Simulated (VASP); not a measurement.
# CsCl: single point with PBE

The system is CsCl.

```xyz
2
Lattice="4.3136 0.0000 0.0000 0.0000 4.3136 0.0000 0.0000 0.0000 4.3136" Properties=species:S:1:pos:R:3 pbc="T T T"
Cs    0.0000    0.0000    0.0000
Cl    2.1568    2.1568    2.1568
```

This cell differs from its parent crystal: strained.

```json
{
 "Program": "VASP 6.6.1",
 "Task": "single point",
 "Functional": "PBE",
 "Potentials or basis": "VASP PAW PBE potentials, release 64 (Cs_sv, Cl)",
 "Cutoff": "500 eV",
 "k mesh": "6 × 6 × 6",
 "Occupations": "gaussian, width 0.02 eV",
 "Spin": "no spin polarisation"
}
```

- Pressure: -0.9 GPa
- Band gap on the k mesh: 4.69 eV, direct

Levels at points of the mesh, in eV from the valence-band top:
```
           k point  band 5  band 6  band 7  band 8  band 9  band 10  band 11  band 12
(0.00, 0.00, 0.00)   -6.18    0.00    0.00    0.00    4.69     5.46     5.46     9.52
(0.50, 0.00, 0.00)   -6.09   -0.92   -0.14   -0.14    6.31     6.96     8.04     8.93
(0.50, 0.50, 0.00)   -6.03   -0.39   -0.39    0.00    5.79     5.88     7.77     7.77
(0.50, 0.50, 0.50)   -6.56   -0.80   -0.80   -0.80    7.92     7.92     7.92     9.76
```

It took 8.1 s on 1 thread of Intel(R) Xeon(R) Platinum 8488C (Sapphire Rapids) (shared host), peak memory 0.17 GiB.

Caveat: the cell differs from its parent crystal (strained); spin-orbit coupling is left out, which moves the levels of the heavy elements.
